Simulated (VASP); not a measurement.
A run of VASP 6.6.1:

File INCAR:

```
PREC = Accurate
ENCUT = 600
EDIFF = 1E-6
ISMEAR = 0
SIGMA = 0.02
LREAL = F
LASPH = T
NELM = 60
ALGO = Normal
ISIF = 3
LWAVE = F
LCHARG = F
GGA = CA
IBRION = 2
NSW = 80
EDIFFG = -0.01
```

Contents of KPOINTS:

```
Automatic mesh
0
Gamma
  8 8 6
```

The input POSCAR:

```
PbO
1.0
    3.9900000000      0.0000000000      0.0000000000
    0.0000000000      3.9900000000      0.0000000000
    0.0000000000      0.0000000000      5.0100000000
Pb O
2 2
Direct
    0.0000000000      0.5000000000      0.2400000000
    0.5000000000      0.0000000000      0.7600000000
    0.0000000000      0.0000000000      0.0000000000
    0.5000000000      0.5000000000      0.0000000000
```

Potentials or basis: VASP PAW LDA potentials, release 64 (Pb_d, O).

Launch:

```bash
$ cat potpaw_LDA.64/Pb_d/POTCAR potpaw_LDA.64/O/POTCAR > POTCAR
$ mpirun -np 1 vasp_std > vasp.out
```

Hardware: 1 thread of Intel Xeon 8481C (shared host).

**Question.** Estimate the wall time of this run.

**Answer.** Run time: 4 min on 1 thread of Intel Xeon 8481C (shared host), peak memory 0.26 GiB. Counts: scf iterations 75, k points 60, ion steps 10.
